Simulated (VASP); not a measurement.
The system is Ga5As2P3.

```xyz
10
Lattice="-0.0051 -3.9913 -0.0458 3.9047 0.0051 -0.0927 -2.2780 2.1553 13.9440" Properties=species:S:1:pos:R:3 pbc="T T T"
Ga    1.9077   -2.0471   11.0370
Ga   -0.2690    0.2070    8.1955
Ga    1.7881   -1.8592    5.6590
Ga   -0.0118   -0.1545    2.8364
Ga    1.8701   -2.0081   -0.0919
P     1.7492    0.0665    6.9748
P    -0.1377   -1.4588    4.3579
P    -0.3352   -2.0562    9.5555
As    1.8394   -0.0170    1.3607
As    1.8237    0.0946   12.1590
```

| Property | Result |
| --- | --- |
| Program | VASP 6.6.1 |
| Task | relaxation of cell and atoms |
| Functional | PBE |
| Potentials or basis | VASP PAW PBE potentials, release 64 (Ga_d, P, As) |
| Cutoff | 600 eV |
| k mesh | 4 × 4 × 4 |
| Occupations | gaussian, width 0.1 eV |
| Spin | no spin polarisation |

At the start: pressure 6.7 GPa; volume 21.61 Å³/atom.

**Question.** How do energy, volume and symmetry change on relaxing?

**Answer.** Over 26 steps the energy falls by 316.9 meV/atom and the volume is 22.02 Å³/atom (+1.9 %); space group P1 (No. 1, to 0.1 Å) before, I-4m2 (No. 119, to 0.1 Å).

Step by step:
```tsv
step	energy change (eV)	largest force (eV/Å)	pressure (GPa)	volume (Å³)
1	0.0000	5.3647	6.66	216.08
2	-1.4772	2.2207	-3.82	245.16
3	-1.7452	1.7993	-1.74	234.15
4	-2.5129	1.7011	-2.11	230.71
5	-2.7437	1.5016	-1.69	227.69
6	-3.0077	0.8623	0.78	218.05
7	-3.0164	0.6869	1.44	216.03
8	-3.1065	0.4504	0.06	219.98
9	-3.1069	0.4100	0.15	219.73
10	-3.1293	0.2131	-0.19	220.74
11	-3.1296	0.2196	-0.26	220.89
12	-3.1409	0.1677	0.04	219.99
13	-3.1441	0.2265	0.29	219.23
14	-3.1537	0.1640	0.04	219.96
15	-3.1582	0.1139	-0.22	220.74
16	-3.1626	0.0944	0.07	219.87
17	-3.1626	0.0996	0.12	219.81
18	-3.1647	0.0817	0.02	220.03
19	-3.1652	0.0842	-0.03	220.16
20	-3.1669	0.0645	0.02	220.08
21	-3.1673	0.0723	0.03	220.03
22	-3.1670	0.0907	0.07	219.94
23	-3.1674	0.0770	0.01	220.01
24	-3.1685	0.0562	0.03	220.00
25	-3.1687	0.0636	0.03	220.00
26	-3.1693	0.0210	-0.05	220.17
```

Final structure:
```cif
data_structure
_symmetry_space_group_name_H-M 'P 1'
_symmetry_Int_Tables_number 1
_cell_length_a 3.9848
_cell_length_b 3.9828
_cell_length_c 14.1577
_cell_angle_alpha 98.118
_cell_angle_beta 98.097
_cell_angle_gamma 90.009
_cell_volume 220.17
loop_
_atom_site_label
_atom_site_type_symbol
_atom_site_fract_x
_atom_site_fract_y
_atom_site_fract_z
_atom_site_occupancy
Ga1 Ga 0.89693 0.89491 0.79086 1
Ga2 Ga 0.29896 0.29941 0.59685 1
Ga3 Ga 0.70016 0.70088 0.40299 1
Ga4 Ga 0.10327 0.10389 0.20931 1
Ga5 Ga 0.50076 0.50163 0.00016 1
P1 P 0.24896 0.75038 0.49986 1
P2 P 0.65176 0.15216 0.30607 1
P3 P 0.84744 0.34642 0.69375 1
As1 As 0.05279 0.55160 0.10471 1
As2 As 0.44897 0.94871 0.89543 1
```

Run time: the PBE cell relaxation behind this (10 atoms in its input) needed 39 min (wall time) on 4 MPI ranks of virtual AMD Turin. Launch command: `mpirun -np 4 vasp_std > vasp.out`. The host was shared, so the time is rough.
